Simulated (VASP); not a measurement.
The system is ZrSn3O8.

```xyz
12
Lattice="3.2960 0.0000 0.0000 0.0000 6.5920 0.0000 0.0000 0.0000 4.7910" Properties=species:S:1:pos:R:3 pbc="T T T"
Sn    1.6480    1.6480    2.3955
Sn    0.0000    0.0000    0.0000
Sn    1.6480    4.9440    2.3955
O     1.6480    0.0000    1.4507
O     0.0000    1.6480    0.9448
O     0.0000    1.6480    3.3403
O     1.6480    0.0000    3.8462
O     1.6480    3.2960    1.4507
O     0.0000    4.9440    0.9448
O     0.0000    4.9440    3.3403
O     1.6480    3.2960    3.8462
Zr    0.0000    3.2960    0.0000
```

| Quantity | Value |
| --- | --- |
| Program | VASP 6.6.1 |
| Task | relaxation of cell and atoms |
| Functional | PBE |
| Potentials or basis | VASP PAW PBE potentials, release 64 (Sn_d, O, Zr_sv) |
| Cutoff | 600 eV |
| k mesh | 8 × 4 × 6 |
| Occupations | fermi-dirac, width 0.02 eV |
| Spin | no spin polarisation |

At the start: pressure 109.0 GPa; volume 8.67 Å³/atom.

Problem. How do energy, volume and symmetry change on relaxing?

Solution. Over 32 steps the energy falls by 776.9 meV/atom and the volume is 11.86 Å³/atom (+36.7 %); space group Pmm2 (No. 25, to 0.1 Å) before and after.

The path:
```
step  energy change (eV)  largest force (eV/Å)  pressure (GPa)  volume (Å³)
   1              0.0000                1.6455          109.02       104.10
   2              5.3241                2.0801          -38.53       220.74
   3             -8.8591                1.0566           -7.26       143.59
   4             -8.9857                0.9217           -2.38       139.78
   5             -9.0027                0.8467            0.42       137.83
   6             -9.0003                0.8755           -0.66       138.57
   7             -9.1001                0.5517           -0.82       139.28
   8             -9.1390                0.7932           -0.76       140.06
   9             -9.2148                0.6323            0.35       139.84
  10             -9.2637                0.4839            2.33       139.51
  11             -9.3089                0.2652           -0.18       141.87
  12             -9.3095                0.2778           -0.50       142.19
  13             -9.3170                0.0988           -0.13       142.13
  14             -9.3170                0.0771           -0.16       142.14
  15             -9.3182                0.0617            0.17       141.95
  16             -9.3185                0.0601            0.41       141.81
  17             -9.3194                0.0475            0.24       141.96
  18             -9.3201                0.0632           -0.03       142.20
  19             -9.3202                0.0797           -0.16       142.31
  20             -9.3211                0.0419           -0.15       142.33
  21             -9.3217                0.0994           -0.10       142.37
  22             -9.3223                0.0443            0.05       142.28
  23             -9.3223                0.0369            0.09       142.26
  24             -9.3226                0.0201           -0.03       142.34
  25             -9.3226                0.0266           -0.05       142.36
  26             -9.3227                0.0137           -0.02       142.32
  27             -9.3227                0.0120            0.01       142.30
  28             -9.3227                0.0086           -0.01       142.30
  29             -9.3228                0.0098           -0.02       142.30
  30             -9.3228                0.0118            0.01       142.27
  31             -9.3228                0.0119            0.01       142.27
  32             -9.3228                0.0039            0.01       142.27
```

Final structure:
```
CELL_PARAMETERS angstrom
3.55102 0.00000 0.00000
0.00000 7.33244 0.00000
0.00000 0.00000 5.46398
ATOMIC_POSITIONS crystal
Sn 0.50000 0.25144 0.49355
Sn 0.00000 0.00000 0.01237
Sn 0.50000 0.74856 0.49355
O 0.50000 0.00000 0.32404
O 0.00000 0.24881 0.18003
O 0.00000 0.25933 0.68102
O 0.50000 0.00000 0.82302
O 0.50000 0.50000 0.31329
O 0.00000 0.75119 0.18003
O 0.00000 0.74067 0.68102
O 0.50000 0.50000 0.82112
Zr 0.00000 0.50000 0.99695
```

Caveat: the volume moved by over 15 % at a fixed basis, so the end points are rough.

The PBE cell relaxation behind this (12 atoms in its input) took 46 min on 4 MPI ranks of Intel Xeon Platinum 8488C (Sapphire Rapids). Launch command: `mpirun -np 4 vasp_std > vasp.out`. The host was shared with other jobs.
